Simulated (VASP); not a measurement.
Write the native input for VASP 6.6.1 that does the following.

| Item | Value |
| --- | --- |
| Task | single point |
| Functional | HSE06 |
| Potentials or basis | VASP PAW PBE potentials, release 64 (Ti_sv, O) |
| Cutoff | 520 eV |
| k mesh | 4 × 4 × 6 |
| Occupations | gaussian, width 0.01 eV |
| Spin | no spin polarisation |
| Dipole correction | no |
| Grid for exact exchange (PRECFOCK) | Fast |
| Further INCAR settings | ALGO = Normal; EDIFF = 1e-06; NBANDS = 33 |
| Share of exact exchange | 0.25 |
| Screening parameter | 0.2079 1/Å |

Crystal: TiO2.

```
Ti O
1.0
     4.59685    0.00000    0.00000
     0.00000    4.59685    0.00000
     0.00000    0.00000    3.04210
Ti O
2 4
Direct
  0.00000 0.00000 0.00000
  0.50000 0.50000 0.50000
  0.30554 0.30554 0.00000
  0.19446 0.80554 0.50000
  0.80554 0.19446 0.50000
  0.69446 0.69446 0.00000
```

This cell differs from its parent crystal: uniaxial z strain +3.0%.

One way to write it, as run:

POSCAR

```
TiO2
1.0
    4.5968534940      0.0000000000      0.0000000000
    0.0000000000      4.5968534940      0.0000000000
    0.0000000000      0.0000000000      3.0420960046
Ti O
2 4
Direct
    0.0000000000      0.0000000000      0.0000000000
    0.5000000000      0.5000000000      0.5000000000
    0.3055424113      0.3055424113      0.0000000000
    0.1944575887      0.8055424113      0.5000000000
    0.8055424113      0.1944575887      0.5000000000
    0.6944575887      0.6944575887      0.0000000000
```

INCAR.step1

```
SYSTEM = TiO2
PREC = Accurate
ENCUT = 520
EDIFF = 1E-5
ISMEAR = 0
SIGMA = 0.01
LREAL = .FALSE.
LASPH = .TRUE.
NELM = 80
ALGO = Normal
ISIF = 2
LWAVE = .TRUE.
LCHARG = .FALSE.
NBANDS = 33
GGA = PE
KPAR = 4
```

INCAR.step2

```
SYSTEM = TiO2
PREC = Accurate
ENCUT = 520
EDIFF = 1E-6
ISMEAR = 0
SIGMA = 0.01
LREAL = .FALSE.
LASPH = .TRUE.
NELM = 80
ALGO = Normal
ISIF = 2
LWAVE = .FALSE.
LCHARG = .FALSE.
GGA = PE
LHFCALC = .TRUE.
HFSCREEN = 0.2079
PRECFOCK = Fast
NBANDS = 33
ISTART = 1
KPAR = 4
```

KPOINTS

```
regular mesh
0
G
  4 4 6
  0 0 0
```

Potentials or basis: VASP PAW PBE potentials, release 64 (Ti_sv, O).

Run with:

```console
$ cat potpaw_PBE.64/Ti_sv/POTCAR potpaw_PBE.64/O/POTCAR > POTCAR
$ cp INCAR.step1 INCAR
$ mpirun -np 4 vasp_std > vasp.out
$ cp INCAR.step2 INCAR
$ mpirun -np 4 vasp_std > vasp.out
```

It gave:

The pressure is -10.0 GPa. The largest force is 0.096 eV/Å and the band gap on the k mesh is 3.26 eV.

Caveat: the cell differs from its parent crystal (uniaxial z strain +3.0%); the stress differs along the axes, from -17 to -7 GPa; the structure was generated, so it needn't be the stable form of TiO2; the PAW data sets were made with another functional, which shifts forces and pressure a little.

Run time: 22 min on 4 MPI ranks on Intel(R) Xeon(R) 6975P-C (Granite Rapids), with other jobs on the host, peak memory 0.32 GiB a rank.
